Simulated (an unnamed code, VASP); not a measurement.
# Two plane-wave programs on Ta3N

File INCAR:

```
SYSTEM = Ta3N
ALGO = Normal ; EDIFF = 1E-6
ENCUT = 520 ; GGA = PE
ISIF = 2 ; ISMEAR = 0
LASPH = .True. ; LCHARG = .False.
LREAL = .False. ; LWAVE = .False.
NBANDS = 27 ; NELM = 80
PREC = Accurate ; SIGMA = 0.15
```

Contents of KPOINTS:

```
k-points
0
Gamma
  18 18 6
  0 0 0
```

The input POSCAR:

```
Ta3N
1.0
    3.0217748255      0.0000000000      0.0000000000
   -1.5108874128      2.6169337634      0.0000000000
    0.0000000000      0.0000000000      7.5575881873
Ta N
3 1
Direct
    0.0000000000      0.0000000000      0.5000000000
    0.3333333333      0.6666666667      0.1140522497
    0.6666666667      0.3333333333      0.8264049453
    0.0000000000      0.0000000000      0.0000000000
```

Input for the unnamed code:

```yaml
crystal:
  lattice:
    - [3.0217748255, 0.0, 0.0]
    - [-1.5108874128, 2.6169337634, 0.0]
    - [0.0, 0.0, 7.5575881873]
  atoms:
    - { symbol: Ta, position: [0.0, 0.0, 0.5] }
    - { symbol: Ta, position: [0.3333333333, 0.6666666667, 0.1140522497] }
    - { symbol: Ta, position: [0.6666666667, 0.3333333333, 0.8264049453] }
    - { symbol: "N", position: [0.0, 0.0, 0.0] }
basis:
  ecutwfc: 420
kpoints:
  mp_grid: { grid: [18, 18, 6] }
hamiltonian:
  xc: pbe
scf:
  occupations: { method: gaussian, width: 0.15 }
output:
  forces: true
  stress: true
  eigenvalues: true
```

Alike in both runs: task single point; functional PBE; k mesh 18 × 18 × 6; occupations gaussian, width 0.15 eV; no spin polarisation.

```csv
,VASP,unnamed code
version,VASP 6.6.1,unnamed code
potentials or method,"VASP PAW PBE potentials, release 64 (Ta_pv, N)","scalar-relativistic, plane waves, PAW"
plane-wave cutoff (eV),520,420
valence electrons in the cell,38,44
```

```csv
,VASP,unnamed code,unnamed code less VASP
gap on the k mesh at the Fermi level (eV),none,none,-
pressure (GPa),23.1,22.4,-0.72
"traceless stress, the component that is largest in VASP (GPa)",-9.55,-9.45,+0.106
rms of the force components (eV/Å),2.737,2.691,-0.0456
```

Atom by atom the forces differ by 0.048 eV/Å (rms over components). A gap of «none» marks a metal or a gap that the smearing closes. The functional is the same, so the differences come from potentials, cutoffs and numerics. VASP's potentials hold 38 valence electrons a cell and the unnamed code's 44, so a difference there can come from the potentials and not from the codes.

Neither program's run includes spin-orbit coupling.

Cost of the runs:

|  | unnamed code | VASP |
| --- | --- | --- |
| wall time | 7.4 s | not given |
| run on | 1 thread | 1 core |
| processor | AMD EPYC 9R45 (Zen 5) | Intel Xeon 6975P-C (Granite Rapids) |
| launch command | `dft run input.yaml --threads 1 --pin off --max-ram 2560MiB --backend cpu --events-out ev --progress --plain --runs-dir out` | `mpirun -np 1 vasp_std > vasp.out` |

Each time is that of a single run on a host shared with other jobs, which can slow it. A time includes anything else that the run computed. The unnamed code was a development build.
